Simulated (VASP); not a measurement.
Input of a VASP 6.6.1 run:

INCAR

```
PREC     = Accurate       # precision mode
ENCUT    = 500            # plane-wave cutoff, eV
EDIFF    = 1E-6           # SCF threshold, eV
ISMEAR   = 0              # smearing method
SIGMA    = 0.2            # smearing width, eV
LREAL    = F              # projectors in reciprocal space
LASPH    = T              # aspherical terms in the spheres
NELM     = 200            # most SCF steps
ALGO     = Normal         # electronic algorithm
ISIF     = 2              # what is computed and relaxed
LWAVE    = F              # write WAVECAR
LCHARG   = T              # write CHGCAR
ISPIN    = 2              # spin polarisation
MAGMOM   = 1 1 0          # initial moments
LORBIT   = 11             # projections on sites
LMAXMIX  = 4              # l up to which the mixer works
GGA      = PE             # functional
LELF     = T              # ELF
LVHAR    = T            
NBANDS   = 28             # bands
GGA_COMPAT= F
```

KPOINTS

```
regular mesh
0
Gamma
  5 5 5
```

POSCAR

```
Mo2Cl
1.0
    0.0000000000      2.8744156537      2.8744156537
    2.8744156537      0.0000000000      2.8744156537
    2.8744156537      2.8744156537      0.0000000000
Mo Cl
2 1
Direct
    0.2500000000      0.2500000000      0.2500000000
    0.7500000000      0.7500000000      0.7500000000
    0.5000000000      0.5000000000      0.5000000000
```

Potentials or basis: VASP PAW PBE potentials, release 64 (Mo_sv, Cl).

The run is started by

```sh
$ cat potpaw_PBE.64/Mo_sv/POTCAR potpaw_PBE.64/Cl/POTCAR > POTCAR
$ mpirun -np 1 vasp_std > vasp.out
```

(1) Estimate the net moment.

(2) What does it give for the pressure?

Results:

(1) 0.01 μB per cell.

(2) 0.3 GPa.

Caveat: the k points lie up to 0.38 Å⁻¹ apart.

Timing: the PBE single point behind this (3 atoms in its input) took 64 s of wall time on one MPI rank of AMD EPYC (Zen 4). The host was shared with other jobs.
